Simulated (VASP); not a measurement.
A run of VASP 6.6.1 is set up as follows.

Contents of POSCAR:

```
PtS2
1.0
    3.5380032244      0.0000000000      0.0000000000
   -1.7690016122      3.0640006710      0.0000000000
    0.0000000000      0.0000000000     29.6849614792
Pt S
1 2
Direct
    0.0000000000      0.0000000000      0.3031838194
    0.3333333333      0.6666666667      0.3449445063
    0.6666666667      0.3333333333      0.2614231325
```

File INCAR.step1:

```
SYSTEM = PtS2
ALGO = Normal
DIPOL = 0.5 0.5 0.303
EDIFF = 1E-4
ENCUT = 520
GGA = PE
IDIPOL = 3
ISMEAR = -1
LASPH = .TRUE.
LCHARG = .FALSE.
LDIPOL = .TRUE.
LREAL = .FALSE.
LWAVE = .TRUE.
NBANDS = 18
NELM = 80
PREC = Accurate
SIGMA = 0.02
```

INCAR.step2

```
SYSTEM = PtS2
ALGO = Normal
DIPOL = 0.5 0.5 0.303
EDIFF = 1E-7
ENCUT = 520
IDIPOL = 3
ISIF = 2
ISMEAR = -1
ISTART = 1
LASPH = .TRUE.
LCHARG = .FALSE.
LDIPOL = .TRUE.
LMIXTAU = .TRUE.
LREAL = .FALSE.
LWAVE = .FALSE.
METAGGA = R2SCAN
NBANDS = 18
NELM = 80
PREC = Accurate
SIGMA = 0.02
```

The input KPOINTS:

```
k-points
0
G
  12 12 1
  0 0 0
```

Potentials or basis: VASP PAW PBE potentials, release 64 (Pt, S).

Run with:

```console
$ cat potpaw_PBE.64/Pt/POTCAR potpaw_PBE.64/S/POTCAR > POTCAR
$ cp INCAR.step1 INCAR
$ mpirun -np 1 vasp_std > vasp.out
$ cp INCAR.step2 INCAR
$ mpirun -np 1 vasp_std > vasp.out
```

Predict the largest force.

0.006 eV/Å.

What does it give for the band gap on the k mesh?

2.05 eV (least direct gap 2.21 eV).

Forces on the atoms (eV/Å):
```
Pt   0.000  0.000  0.000
S    0.000  0.000 -0.006
S    0.000  0.000  0.006
```

Caveat: the PAW data sets were made with another functional, which shifts forces and pressure a little; spin-orbit coupling is left out, which moves the levels of the heavy elements.

Time and hardware: the r2SCAN single point behind this (3 atoms in its input) took 7.8 min (wall time) on one MPI rank of Intel Xeon 6975P-C (Granite Rapids). The host was shared with other jobs.
